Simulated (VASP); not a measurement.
# SiSnCl2 (P1) in VASP: single point with r2SCAN

Aim: the single point of SiSnCl2 with r2SCAN.

All numbers are computed with VASP 6.6.1; they aren't measurements. Logs are shortened: lines on timing, memory, paths and dates and some standing lists are left out, and cuts for length are marked.

## 1. The cell of the first run

The typed cell holds 4 atoms: a = 4.982 Å, b = 4.875 Å, c = 4.830 Å, α = 61.04°, β = 60.45°, γ = 60.08°.

## 2. Single point, r2SCAN

POSCAR reads:

```
SiSnCl2
1.0
   -0.0607360000      3.5049450000      3.5405350000
    3.3953250000     -0.0184070000      3.4982060000
    3.3812700000      3.4485610000     -0.0043520000
Cl Si Sn
2 1 1
Direct
    0.3220760000      0.1990390000      0.1856250000
    0.6650390000      0.8291310000      0.7983180000
    0.4287400000      0.5266160000      0.5629030000
    0.0518250000      0.9623530000      0.0211170000
```

INCAR.step1 reads:

```
PREC = Accurate
ENCUT = 550
ISMEAR = -1
SIGMA = 0.1
LREAL = F
LASPH = T
NELM = 120
NBANDS = 24
GGA = PE
ALGO = Normal
EDIFF = 1E-5
LWAVE = T
LCHARG = F
GGA_COMPAT = F
```

INCAR.step2 reads:

```
PREC = Accurate
ENCUT = 550
EDIFF = 1E-6
ISMEAR = -1
SIGMA = 0.1
LREAL = F
LASPH = T
NELM = 120
ALGO = Normal
ISIF = 2
LWAVE = F
LCHARG = T
METAGGA = R2SCAN
LMIXTAU = T
LELF = T
LVHAR = T
NBANDS = 24
ISTART = 1
GGA_COMPAT = F
```

KPOINTS reads:

```
Automatic mesh
0
Gamma
  5 5 5
  0.5 0.5 0.5
```

Potentials or basis: VASP PAW PBE potentials, release 64 (Cl, Si, Sn_d).

Command:

```sh
$ cat potpaw_PBE.64/Cl/POTCAR potpaw_PBE.64/Si/POTCAR potpaw_PBE.64/Sn_d/POTCAR > POTCAR
$ cp INCAR.step1 INCAR
$ mpirun -np 1 vasp_std > vasp.out
$ cp INCAR.step2 INCAR
$ mpirun -np 1 vasp_std > vasp.out
```

OUTCAR:

```text
PREC = Accurate
   ENCUT = 550
   EDIFF = 1E-6
   ISMEAR = -1
   LREAL = F
   LASPH = T
   NELM = 120
   ISIF = 2
   METAGGA = R2SCAN
   ISTART = 1

 ion  position               nearest neighbor table
   1  0.322  0.199  0.186-   3 2.55   2 2.59   4 2.70   3 2.79   4 3.01   4 3.08
   2  0.665  0.829  0.798-   4 2.52   1 2.59   3 2.80   4 3.04   4 3.16
   3  0.429  0.527  0.563-   1 2.55   1 2.79   2 2.80   4 3.07   4 3.22   4 3.34
   4  0.052  0.962  0.021-   2 2.52   1 2.70   1 3.01   2 3.04   3 3.07   1 3.08   2 3.16   3 3.22
                             3 3.34

  Warning from LATTYP: Got some problem with cell dimensions!
  Tried to take original basis but could not verify dimensions!
  LATTYP: Found a triclinic cell.
 ALAT       =     4.9282833928
 B/A-ratio  =     1.4291690474
 C/A-ratio  =     0.9799875099
 COS(alpha) =     0.0016911154
 COS(beta)  =     0.5009584467
 COS(gamma) =     0.7068675240

  Lattice vectors:

 A1 = (   0.0140550000,  -3.4669680000,   3.5025580000)
 A2 = (  -0.0466810000,   0.0379770000,   7.0430930000)
 A3 = (  -3.3812700000,  -3.4485610000,   0.0043520000)

Analysis of symmetry for initial positions (statically):
=====================================================================
 Subroutine PRICEL returns:
 Original cell was already a primitive cell.

 Routine SETGRP: Setting up the symmetry group for a
 triclinic supercell.

 Subroutine GETGRP returns: Found  1 space group operations
 (whereof  1 operations were pure point group operations)
 out of a pool of  2 trial point group operations.

The static configuration has the point symmetry C_1 .

Analysis of symmetry for dynamics (positions and initial velocities):
=====================================================================
 Subroutine PRICEL returns:
 Original cell was already a primitive cell.

 Routine SETGRP: Setting up the symmetry group for a
 triclinic supercell.

 Subroutine GETGRP returns: Found  1 space group operations
 (whereof  1 operations were pure point group operations)
 out of a pool of  2 trial point group operations.

The dynamic configuration has the point symmetry C_1 .

 Subroutine INISYM returns: Found  1 space group operations
 (whereof  1 operations are pure point group operations),
 and found     1 'primitive' translations

----------------------------------------------------------------------------------------

                                     Primitive cell

  volume of cell :      83.9187

  direct lattice vectors                    reciprocal lattice vectors
    -0.060736000  3.504945000  3.540535000    -0.143754500  0.141126467  0.140269316
     3.395325000 -0.018407000  3.498206000     0.145676690 -0.142652765  0.143717804
     3.381270000  3.448561000 -0.004352000     0.146882449  0.145780714 -0.141795614

  length of vectors
     4.982340454  4.875040091  4.829656170     0.245474066  0.249452032  0.250863442

  position of ions in fractional coordinates (direct lattice)
     0.322076000  0.199039000  0.185625000
     0.665039000  0.829131000  0.798318000
     0.428740000  0.526616000  0.562903000
     0.051825000  0.962353000  0.021117000

  ion indices of the primitive-cell ions
   primitive index   ion index
                 1           1
                 2           2
                 3           3
                 4           4

----------------------------------------------------------------------------------------

 KPOINTS: Automatic mesh

Automatic generation of k-mesh.
 Grid dimensions read from file:
 generate k-points for:    5    5    5

 Generating k-lattice:

  Cartesian coordinates                     Fractional coordinates (reciprocal lattice)
    -0.028750900  0.028225293  0.028053863     0.200000000  0.000000000 -0.000000000
     0.029135338 -0.028530553  0.028743561     0.000000000  0.200000000 -0.000000000
     0.029376490  0.029156143 -0.028359123     0.000000000 -0.000000000  0.200000000

  Length of vectors
     0.049094813  0.049890406  0.050172688

  Shift w.r.t. Gamma in fractional coordinates (k-lattice)
     0.500000000  0.500000000  0.500000000

 Subroutine IBZKPT returns following result:
 ===========================================

 Found     63 irreducible k-points:

 Following reciprocal coordinates:
            Coordinates               Weight
  0.100000  0.100000  0.100000      2.000000
  0.300000  0.100000  0.100000      2.000000
  0.500000  0.100000  0.100000      2.000000
 -0.300000  0.100000  0.100000      2.000000
 -0.100000  0.100000  0.100000      2.000000
  0.100000  0.300000  0.100000      2.000000
[... 16 lines left out ...]
  0.500000 -0.100000  0.100000      2.000000
 -0.300000 -0.100000  0.100000      2.000000
 [... further k-points ...]
   k-points           NKPTS =     63   k-points in BZ     NKDIM =     63   number of bands    NBANDS=     24
   number of dos      NEDOS =    301   number of ions     NIONS =      4
   total plane-waves  NPLWV =  64000
   dimension x,y,z NGX =    40 NGY =   40 NGZ =   40
   dimension x,y,z NGXF=    80 NGYF=   80 NGZF=   80
   ions per type =               2   1   1
   NGX,Y,Z   is equivalent  to a cutoff of  13.35, 13.64, 13.77 a.u.
   NGXF,Y,Z  is equivalent  to a cutoff of  26.69, 27.28, 27.54 a.u.
 SYSTEM =  unknown system
   PREC   = accura    normal or accurate (medium, high low for compatibility)
   ISTART =      1    job   : 0-new  1-cont  2-samecut
   ICHARG =      0    charge: 1-file 2-atom 10-const
   ISPIN  =      1    spin polarized calculation?
   LNONCOLLINEAR =      F non collinear calculations
   LSORBIT =      F    spin-orbit coupling
   LASPH  =      T    aspherical Exc in radial PAW
   ENCUT  =  550.0 eV  40.42 Ry    6.36 a.u.   9.53  9.32  9.24*2*pi/ulx,y,z
   NELM   =    120;   NELMIN=  2; NELMDL=  0     # of ELM steps
   EDIFF  = 0.1E-05   stopping-criterion for ELM
   LREAL  =      F    real-space projection
   EDIFFG = 0.1E-04   stopping-criterion for IOM
   NSW    =      0    number of steps for IOM
   IBRION =     -1    ionic relax: 0-MD 1-quasi-New 2-CG
   NFREE  =      0    steps in history (QN), initial steepest desc. (CG)
   ISIF   =      2    stress and relaxation
   ISYM   =      2    0-nonsym 1-usesym 2-fastsym
   POTIM  = 0.5000    time-step for ionic-motion
   TEBEG  =    0.0;   TEEND  =   0.0 temperature during run
   PSTRESS=    0.0 pullay stress
   NELECT =      32.0000    total number of electrons
   NUPDOWN=      -1.0000    fix difference up-down
   EMIN   =  10.00;   EMAX   =-10.00  energy-range for DOS
   EFERMI =   0.00;   METHOD = LEGACY
   ISMEAR =    -1;   SIGMA  =   0.10  broadening in eV -4-tet -1-fermi 0-gaus
   EFERMI_NEDOS =   21; number of points for ismear=-14 and -15
   IALGO  =     38    algorithm
   IMIX   =      4    mixing-type and parameters
     AMIX     =   0.40;   BMIX     =  1.00
     AMIX_MAG =   1.60;   BMIX_MAG =  1.00
  volume/ion in A,a.u.               =      20.98       141.58
  Fermi-wavevector in a.u.,A,eV,Ry     =   1.187149  2.243386 19.174995  1.409322
  Thomas-Fermi vector in A             =   2.323306
   LORBIT       =      0    0 simple, 1 ext, 2 COOP (PROOUT), +10 PAW based schemes
   METAGGA = R2SCAN    functional components
   LHFCALC =     F    Hartree Fock is set to
   AEXX    =    0.0000 exact exchange contribution
   IVDW    =     0    specifies the selected vdW correction
   LEPSILON=     F    determine dielectric tensor
   LRPA    =     F    only Hartree local field effects (RPA)
 non-spin polarized calculation
  energy-cutoff  :      550.00
  volume of cell :       83.92
 maximum number of plane-waves:      2481
 NGX is ok and might be reduce to    40
   NGX = 19   NGY = 19   NGZ = 19

 number of electron      32.0000000 magnetization

 Free energy of the ion-electron system (eV)
  ---------------------------------------------------
  ext. energy  EPLUGINS =         0.00000000
  ---------------------------------------------------
  free energy    TOTEN  =       -44.03458224 eV

  energy without entropy =      -43.94227469  energy(sigma->0) =      -43.98842846

 E-fermi :   6.8858     XC(G=0): -10.6102

 val. band max:        6.8809659040   @ k =  -0.3000   0.3000   0.1000
 cond. band min:       6.8906142300   @ k =  -0.3000  -0.1000   0.1000
 fundamental gap:      0.0096483260
 Fermi energy:         6.8857946200

 k-point     1 :       0.1000    0.1000    0.1000
  band No.  band energies     occupation
      1     -15.8421      2.00000
      2     -15.8046      2.00000
      3     -15.7562      2.00000
      4     -15.7254      2.00000
      5     -15.7195      2.00000
      6     -11.7869      2.00000
[... 16 lines left out ...]
     23      12.9336      0.00000
     24      16.1352      0.00000

 k-point     2 :       0.3000    0.1000    0.1000
  band No.  band energies     occupation
      1     -15.8393      2.00000
      2     -15.8029      2.00000
      3     -15.7560      2.00000
      4     -15.7251      2.00000
      5     -15.7186      2.00000
      6     -11.6867      2.00000
[... 16 lines left out ...]
     23      14.0736      0.00000
     24      15.7624      0.00000

 k-point     3 :       0.5000    0.1000    0.1000
  band No.  band energies     occupation
      1     -15.8406      2.00000
      2     -15.8006      2.00000
      3     -15.7557      2.00000
      4     -15.7253      2.00000
      5     -15.7172      2.00000
      6     -11.5172      2.00000
[... 16 lines left out ...]
     23      14.9195      0.00000
     24      15.8029      0.00000
[... 514 lines left out ...]
 k-point    23 :       0.5000   -0.1000    0.1000
  band No.  band energies     occupation
      1     -15.8405      2.00000
      2     -15.8003      2.00000
      3     -15.7559      2.00000
      4     -15.7248      2.00000
      5     -15.7182      2.00000
      6     -11.4831      2.00000
[... 16 lines left out ...]
     23      15.0840      0.00000
     24      15.9764      0.00000

 k-point    24 :      -0.3000   -0.1000    0.1000
  band No.  band energies     occupation
      1     -15.8392      2.00000
      2     -15.8029      2.00000
      3     -15.7558      2.00000
      4     -15.7250      2.00000
      5     -15.7195      2.00000
      6     -11.5817      2.00000
[... 16 lines left out ...]
     23      14.9207      0.00000
     24      15.3332      0.00000

 [... further k-points ...]

------------------------ aborting loop because EDIFF is reached ----------------------------------------

  FORCE on cell =-STRESS in cart. coord.  units (eV):
  Direction    XX          YY          ZZ          XY          YZ          ZX
  --------------------------------------------------------------------------------------
  -------------------------------------------------------------------------------------
  Total       10.2466120      2.9995671      3.8416898      0.0804914      3.1007181     -0.0357609
  in kB      195.6284050     57.2677609     73.3455743      1.5367430     59.1989358     -0.6827476
  external PRESSURE =     108.7472467 kB  Pullay stress =       0.0000000 kB

 VOLUME and BASIS-vectors are now :
 -----------------------------------------------------------------------------
  energy-cutoff  :      550.00
  volume of cell :       83.92
      direct lattice vectors                 reciprocal lattice vectors
    -0.060736000  3.504945000  3.540535000    -0.143754500  0.141126467  0.140269316
     3.395325000 -0.018407000  3.498206000     0.145676690 -0.142652765  0.143717804
     3.381270000  3.448561000 -0.004352000     0.146882449  0.145780714 -0.141795614

 POSITION                                       TOTAL-FORCE (eV/Angst)
 -----------------------------------------------------------------------------------
      1.28389      1.76533      1.83579         2.715018     -0.081327      0.253665
      5.47411      5.06871      5.25159        -2.806217      0.339018      0.360893
      3.66532      3.43422      3.35773        -0.060824      0.020497     -0.231806
      3.33576      0.23675      3.54991         0.152023     -0.278187     -0.382753
 -----------------------------------------------------------------------------------
    total drift:                               -0.000086      0.000809      0.000449

  FREE ENERGIE OF THE ION-ELECTRON SYSTEM (eV)
  ---------------------------------------------------
  free  energy   TOTEN  =       -44.0345822402 eV

  energy  without entropy=      -43.9422746873  energy(sigma->0) =      -43.98842846
```

Run time: 9.2 min. Hardware: 1 thread of Intel Xeon (Emerald Rapids), shared host; peak memory 0.34 GiB.

What came out:

| Property | Result |
| --- | --- |
| Free energy | -44.0346 eV |
| Pressure | 10.9 GPa |
| Largest force | 2.850 eV/Å |
| Band gap on the k mesh | zero (bands 16 and 17 overlap by 0.84 eV) |

Forces in eV/Å, atoms in the order of the input:
```
Cl   2.715 -0.081  0.254
Cl  -2.806  0.339  0.361
Si  -0.061  0.020 -0.232
Sn   0.152 -0.278 -0.383
```

Caveat: the stress differs along the axes, from 6 to 20 GPa; the PAW data sets were made with another functional, which shifts forces and pressure a little; spin-orbit coupling is left out, which moves the levels of the heavy elements.
